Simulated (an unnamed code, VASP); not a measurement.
**Two plane-wave programs on In3GaAs4**

```
In Ga As
1.0
     6.08764    0.00000    0.00000
     0.00000    6.08764    0.00000
     0.00000    0.00000    6.08764
In Ga As
3 1 4
Direct
  0.50000 0.00000 0.50000
  0.00000 0.50000 0.50000
  0.50000 0.50000 0.00000
  0.00000 0.00000 0.00000
  0.75991 0.75991 0.24009
  0.75991 0.24009 0.75991
  0.24009 0.75991 0.75991
  0.24009 0.24009 0.24009
```

Alike in both runs: task relaxation of cell and atoms; functional PBE; k mesh 6 × 6 × 6; occupations gaussian, width 0.1 eV; no spin polarisation.

|  | VASP | unnamed code |
| --- | --- | --- |
| version | VASP 6.6.1 | unnamed code |
| potentials or method | VASP PAW PBE potentials, release 64 (In_d, Ga_d, As) | scalar-relativistic, plane waves, PAW |
| plane-wave cutoff (eV) | 600 | 420 |
| valence electrons in the cell | 72 | 112 |

|  | VASP | unnamed code | unnamed code less VASP |
| --- | --- | --- | --- |
| gap on the k mesh at the Fermi level, each at its own relaxed structure (eV) | none | none | - |
| relaxed volume (Å³/atom) | 28.10 | 28.06 | -0.047 |
| relaxed length of the cell vector where the two differ most in proportion (Å) | 6.081 | 6.077 | -0.0034 |

A gap of «none» marks a metal or a gap that the smearing closes. VASP's potentials hold 72 valence electrons a cell and the unnamed code's 112, so a difference there can come from the potentials and not from the codes.

How long it took:

|  | VASP | unnamed code |
| --- | --- | --- |
| wall time | not given | 150 s |
| run on | 1 core | 1 thread |
| processor | Intel Xeon 6975P-C (Granite Rapids) | Arm Neoverse V1 |
| launch command | `mpirun -np 1 vasp_std > vasp.out` | `dft run input.yaml --threads 1 --pin off --max-ram 2560MiB --backend cpu --events-out ev --progress --plain --runs-dir out` |

Each run was timed once on a host shared with other jobs, which can slow it. The unnamed code's time covers its whole relaxation, of 4 steps. The unnamed code was a development build.
